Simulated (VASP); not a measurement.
# WS2 (P6_3/mmc) in VASP: notebook

Aim: see how the results for WS2 move with the level of theory and the settings. Levels: PBE, RPBE+D3(BJ), RPBE+D4. Tasks: single point, relaxation of cell and atoms.

Program: VASP 6.6.1. These are calculated values, not measurements. Logs are shortened: lines on timing, memory, paths and dates and some standing lists are left out, and cuts for length are marked.

### 1 The cell of the first run

It takes space group P6_3/mmc (No. 194, hexagonal). Conventional cell: a = 3.171 Å, b = 3.171 Å, c = 12.637 Å, α = 90.00°, β = 90.00°, γ = 120.00°. W (site symmetry -6m2) has 6 S at 2.41 Å and 6 W at 3.17 Å within 3.2 Å. S (site symmetry 3m) has 3 W at 2.41 Å and 7 S at 3.15 to 3.17 Å within 3.2 Å.

### 2 Single point, PBE

INCAR

```
SYSTEM = WS2
  PREC = Accurate
  ENCUT = 520
  EDIFF = 1E-6
  ISMEAR = -1
  SIGMA = 0.05
  LREAL = .FALSE.
  LASPH = .TRUE.
  NELM = 100
  ALGO = Normal
  ISIF = 2
  LWAVE = .FALSE.
  LCHARG = .TRUE.
  GGA = PE
  LELF = .TRUE.
  LVHAR = .TRUE.
  NBANDS = 35
```

KPOINTS

```
regular mesh
0
G
  10 10 3
  0 0 0
```

POSCAR

```
WS2
1.0
    3.1707183072      0.0000000000      0.0000000000
   -1.5853591536      2.7459226023      0.0000000000
    0.0000000000      0.0000000000     12.6371984219
W S
2 4
Direct
    0.6666666667      0.3333333333      0.7500000000
    0.3333333333      0.6666666667      0.2500000000
    0.6666666667      0.3333333333      0.3744746723
    0.3333333333      0.6666666667      0.8744746723
    0.6666666667      0.3333333333      0.1255253277
    0.3333333333      0.6666666667      0.6255253277
```

Potentials or basis: VASP PAW PBE potentials, release 64 (W_sv, S).

The run is started by

```console
cat potpaw_PBE.64/W_sv/POTCAR potpaw_PBE.64/S/POTCAR > POTCAR
mpirun -np 1 vasp_std > vasp.out
```

OUTCAR:

```text
SYSTEM = WS2
   PREC = Accurate
   ENCUT = 520
   EDIFF = 1E-6
   ISMEAR = -1
   LREAL = .FALSE.
   LASPH = .TRUE.
   NELM = 100
   ISIF = 2
   GGA = PE

 ion  position               nearest neighbor table
   1  0.667  0.333  0.750-   4 2.41   6 2.41   4 2.41   6 2.41   4 2.41   6 2.41
   2  0.333  0.667  0.250-   3 2.41   5 2.41   3 2.41   5 2.41   3 2.41   5 2.41
   3  0.667  0.333  0.374-   2 2.41   2 2.41   2 2.41
   4  0.333  0.667  0.874-   1 2.41   1 2.41   1 2.41
   5  0.667  0.333  0.126-   2 2.41   2 2.41   2 2.41
   6  0.333  0.667  0.626-   1 2.41   1 2.41   1 2.41

  LATTYP: Found a hexagonal cell.
 ALAT       =     3.1707183072
 C/A-ratio  =     3.9855948077

  Lattice vectors:

 A1 = (   3.1707183072,   0.0000000000,   0.0000000000)
 A2 = (  -1.5853591536,   2.7459226023,   0.0000000000)
 A3 = (   0.0000000000,   0.0000000000,  12.6371984219)

Analysis of symmetry for initial positions (statically):
=====================================================================
 Subroutine PRICEL returns:
 Original cell was already a primitive cell.

 Routine SETGRP: Setting up the symmetry group for a
 hexagonal supercell.

 Subroutine GETGRP returns: Found 24 space group operations
 (whereof 12 operations were pure point group operations)
 out of a pool of 24 trial point group operations.

The static configuration has the point symmetry D_3d.
 The point group associated with its full space group is D_6h.

Analysis of symmetry for dynamics (positions and initial velocities):
=====================================================================
 Subroutine PRICEL returns:
 Original cell was already a primitive cell.

 Routine SETGRP: Setting up the symmetry group for a
 hexagonal supercell.

 Subroutine GETGRP returns: Found 24 space group operations
 (whereof 12 operations were pure point group operations)
 out of a pool of 24 trial point group operations.

The dynamic configuration has the point symmetry D_3d.
 The point group associated with its full space group is D_6h.

 Subroutine INISYM returns: Found 24 space group operations
 (whereof 12 operations are pure point group operations),
 and found     1 'primitive' translations

----------------------------------------------------------------------------------------

                                     Primitive cell

  volume of cell :     110.0264

  direct lattice vectors                    reciprocal lattice vectors
     3.170718307  0.000000000  0.000000000     0.315385948  0.182088162  0.000000000
    -1.585359154  2.745922602  0.000000000     0.000000000  0.364176324  0.000000000
     0.000000000  0.000000000 12.637198422     0.000000000  0.000000000  0.079131463

  length of vectors
     3.170718307  3.170718307 12.637198422     0.364176324  0.364176324  0.079131463

  position of ions in fractional coordinates (direct lattice)
     0.666666667  0.333333333  0.750000000
     0.333333333  0.666666667  0.250000000
     0.666666667  0.333333333  0.374474672
     0.333333333  0.666666667  0.874474672
     0.666666667  0.333333333  0.125525328
     0.333333333  0.666666667  0.625525328

  ion indices of the primitive-cell ions
   primitive index   ion index
                 1           1
                 2           2
                 3           3
                 4           4
                 5           5
                 6           6

----------------------------------------------------------------------------------------

 KPOINTS: regular mesh

Automatic generation of k-mesh.
 Grid dimensions read from file:
 generate k-points for:   10   10    3

 Generating k-lattice:

  Cartesian coordinates                     Fractional coordinates (reciprocal lattice)
     0.031538595  0.018208816  0.000000000     0.100000000  0.000000000  0.000000000
     0.000000000  0.036417632  0.000000000     0.000000000  0.100000000  0.000000000
     0.000000000  0.000000000  0.026377154     0.000000000  0.000000000  0.333333333

  Length of vectors
     0.036417632  0.036417632  0.026377154

  Shift w.r.t. Gamma in fractional coordinates (k-lattice)
     0.000000000  0.000000000  0.000000000

 Subroutine IBZKPT returns following result:
 ===========================================

 Found     28 irreducible k-points:

 Following reciprocal coordinates:
            Coordinates               Weight
  0.000000  0.000000  0.000000      1.000000
  0.100000  0.000000  0.000000      6.000000
  0.200000  0.000000  0.000000      6.000000
  0.300000  0.000000  0.000000      6.000000
  0.400000  0.000000  0.000000      6.000000
  0.500000  0.000000  0.000000      3.000000
[... 16 lines left out ...]
  0.300000  0.100000  0.333333     24.000000
  0.400000  0.100000  0.333333     24.000000
 [... further k-points ...]
   k-points           NKPTS =     28   k-points in BZ     NKDIM =     28   number of bands    NBANDS=     35
   number of dos      NEDOS =    301   number of ions     NIONS =      6
   total plane-waves  NPLWV =  55296
   dimension x,y,z NGX =    24 NGY =   24 NGZ =   96
   dimension x,y,z NGXF=    48 NGYF=   48 NGZF=  192
   ions per type =               2   4
   NGX,Y,Z   is equivalent  to a cutoff of  12.58, 12.58, 12.63 a.u.
   NGXF,Y,Z  is equivalent  to a cutoff of  25.17, 25.17, 25.26 a.u.
 SYSTEM =  WS2
   PREC   = accura    normal or accurate (medium, high low for compatibility)
   ISTART =      0    job   : 0-new  1-cont  2-samecut
   ICHARG =      2    charge: 1-file 2-atom 10-const
   ISPIN  =      1    spin polarized calculation?
   LNONCOLLINEAR =      F non collinear calculations
   LSORBIT =      F    spin-orbit coupling
   LASPH  =      T    aspherical Exc in radial PAW
   ENCUT  =  520.0 eV  38.22 Ry    6.18 a.u.   5.90  5.90 23.50*2*pi/ulx,y,z
   NELM   =    100;   NELMIN=  2; NELMDL= -5     # of ELM steps
   EDIFF  = 0.1E-05   stopping-criterion for ELM
   LREAL  =      F    real-space projection
[... 7 lines left out ...]
   TEBEG  =    0.0;   TEEND  =   0.0 temperature during run
   PSTRESS=    0.0 pullay stress
   NELECT =      52.0000    total number of electrons
   NUPDOWN=      -1.0000    fix difference up-down
   EMIN   =  10.00;   EMAX   =-10.00  energy-range for DOS
   EFERMI =   0.00;   METHOD = LEGACY
   ISMEAR =    -1;   SIGMA  =   0.05  broadening in eV -4-tet -1-fermi 0-gaus
   EFERMI_NEDOS =   21; number of points for ismear=-14 and -15
   IALGO  =     38    algorithm
   IMIX   =      4    mixing-type and parameters
     AMIX     =   0.40;   BMIX     =  1.00
     AMIX_MAG =   1.60;   BMIX_MAG =  1.00
  volume/ion in A,a.u.               =      18.34       123.75
  Fermi-wavevector in a.u.,A,eV,Ry     =   1.275196  2.409771 22.124780  1.626125
  Thomas-Fermi vector in A             =   2.407922
   LORBIT       =      0    0 simple, 1 ext, 2 COOP (PROOUT), +10 PAW based schemes
   GGA     = PE    functional components
   LHFCALC =     F    Hartree Fock is set to
   AEXX    =    0.0000 exact exchange contribution
   IVDW    =     0    specifies the selected vdW correction
   LEPSILON=     F    determine dielectric tensor
   LRPA    =     F    only Hartree local field effects (RPA)
 non-spin polarized calculation
  energy-cutoff  :      520.00
  volume of cell :      110.03
 maximum number of plane-waves:      2982
 NGX is ok and might be reduce to    24
   NGX = 11   NGY = 11   NGZ = 47

 number of electron      52.0000000 magnetization

 Free energy of the ion-electron system (eV)
  ---------------------------------------------------
  ext. energy  EPLUGINS =         0.00000000
  ---------------------------------------------------
  free energy    TOTEN  =       -47.29272268 eV

  energy without entropy =      -47.29272245  energy(sigma->0) =      -47.29272257

 E-fermi :   7.5124     XC(G=0): -10.7361

 val. band max:        6.9759427704   @ k =   0.0000   0.0000   0.0000
 cond. band min:       8.1668328103   @ k =   0.2000   0.2000   0.0000
 fundamental gap:      1.1908900400
 Fermi energy:         7.5123777169

 k-point     1 :       0.0000    0.0000    0.0000
  band No.  band energies     occupation
      1     -67.5758      2.00000
      2     -67.5757      2.00000
      3     -31.8186      2.00000
      4     -31.8186      2.00000
      5     -31.6575      2.00000
      6     -31.6575      2.00000
[... 27 lines left out ...]
     34       9.5461      0.00000
     35      11.7392      0.00000

 k-point     2 :       0.1000    0.0000    0.0000
  band No.  band energies     occupation
      1     -67.5741      2.00000
      2     -67.5740      2.00000
      3     -31.8125      2.00000
      4     -31.8125      2.00000
      5     -31.6911      2.00000
      6     -31.6911      2.00000
[... 27 lines left out ...]
     34       9.6641      0.00000
     35      12.4735      0.00000

 k-point     3 :       0.2000    0.0000    0.0000
  band No.  band energies     occupation
      1     -67.5696      2.00000
      2     -67.5696      2.00000
      3     -31.7967      2.00000
      4     -31.7967      2.00000
      5     -31.7783      2.00000
      6     -31.7783      2.00000
[... 27 lines left out ...]
     34      10.3231      0.00000
     35      13.6039      0.00000

 k-point     4 :       0.3000    0.0000    0.0000
  band No.  band energies     occupation
      1     -67.5642      2.00000
      2     -67.5642      2.00000
      3     -31.8843      2.00000
      4     -31.8843      2.00000
      5     -31.7770      2.00000
      6     -31.7770      2.00000
[... 27 lines left out ...]
     34      10.9087      0.00000
     35      13.3219      0.00000

 k-point     5 :       0.4000    0.0000    0.0000
  band No.  band energies     occupation
      1     -67.5598      2.00000
      2     -67.5598      2.00000
      3     -31.9686      2.00000
      4     -31.9686      2.00000
      5     -31.7611      2.00000
      6     -31.7610      2.00000
[... 638 lines left out ...]
 k-point    22 :       0.2000    0.1000    0.3333
  band No.  band energies     occupation
      1     -67.5661      2.00000
      2     -67.5661      2.00000
      3     -31.8397      2.00000
      4     -31.8397      2.00000
      5     -31.7838      2.00000
      6     -31.7838      2.00000
[... 27 lines left out ...]
     34      10.9076      0.00000
     35      14.1057      0.00000

 k-point    23 :       0.3000    0.1000    0.3333
  band No.  band energies     occupation
      1     -67.5612      2.00000
      2     -67.5612      2.00000
      3     -31.9287      2.00000
      4     -31.9287      2.00000
      5     -31.7660      2.00000
      6     -31.7660      2.00000
[... 27 lines left out ...]
     34      11.2474      0.00000
     35      13.0440      0.00000

 k-point    24 :       0.4000    0.1000    0.3333
  band No.  band energies     occupation
      1     -67.5581      2.00000
      2     -67.5581      2.00000
      3     -31.9829      2.00000
      4     -31.9829      2.00000
      5     -31.7571      2.00000
      6     -31.7571      2.00000
[... 27 lines left out ...]
     34      11.0889      0.00000
     35      12.0065      0.00000

 [... further k-points ...]

------------------------ aborting loop because EDIFF is reached ----------------------------------------

  FORCE on cell =-STRESS in cart. coord.  units (eV):
  Direction    XX          YY          ZZ          XY          YZ          ZX
  --------------------------------------------------------------------------------------
  -------------------------------------------------------------------------------------
  Total        1.3456685      1.3456685      1.3533984      0.0000000      0.0000000      0.0000000
  in kB       19.5953004     19.5953004     19.7078607      0.0000000      0.0000000      0.0000000
  external PRESSURE =      19.6328205 kB  Pullay stress =       0.0000000 kB

 VOLUME and BASIS-vectors are now :
 -----------------------------------------------------------------------------
  energy-cutoff  :      520.00
  volume of cell :      110.03
      direct lattice vectors                 reciprocal lattice vectors
     3.170718307  0.000000000  0.000000000     0.315385948  0.182088162  0.000000000
    -1.585359154  2.745922602  0.000000000     0.000000000  0.364176324  0.000000000
     0.000000000  0.000000000 12.637198422     0.000000000  0.000000000  0.079131463

 POSITION                                       TOTAL-FORCE (eV/Angst)
 -----------------------------------------------------------------------------------
      1.58536      0.91531      9.47790         0.000000     -0.000000      0.000000
     -0.00000      1.83062      3.15930         0.000000      0.000000      0.000000
      1.58536      0.91531      4.73231         0.000000     -0.000000      0.002418
     -0.00000      1.83062     11.05091        -0.000000      0.000000      0.002418
      1.58536      0.91531      1.58629         0.000000     -0.000000     -0.002418
     -0.00000      1.83062      7.90489        -0.000000      0.000000     -0.002418
 -----------------------------------------------------------------------------------
    total drift:                               -0.000000      0.000000     -0.000000

  FREE ENERGIE OF THE ION-ELECTRON SYSTEM (eV)
  ---------------------------------------------------
  free  energy   TOTEN  =       -47.2927226809 eV

  energy  without entropy=      -47.2927224516  energy(sigma->0) =      -47.29272257
```

Run time: 73 s. Hardware: 1 thread of AMD EPYC 7R13 (Zen 3), shared host; peak memory 0.23 GiB.

Results:

```
Free energy            : -47.2927 eV
Pressure               : 2.0 GPa
Band gap on the k mesh : 1.19 eV (least direct gap 2.13 eV)
```

Forces on the atoms (eV/Å):
```
W    0.000  0.000  0.000
W    0.000  0.000  0.000
S    0.000  0.000  0.002
S    0.000  0.000  0.002
S    0.000  0.000 -0.002
S    0.000  0.000 -0.002
```

Caveat: spin-orbit coupling is left out, which moves the levels of the heavy elements; an odd mesh through Γ misses points on the zone boundary, where band edges can lie; this functional lacks dispersion, which binds the layers, so the pressure and a relaxed spacing across them are unreliable.

[end of part 1 of 2]
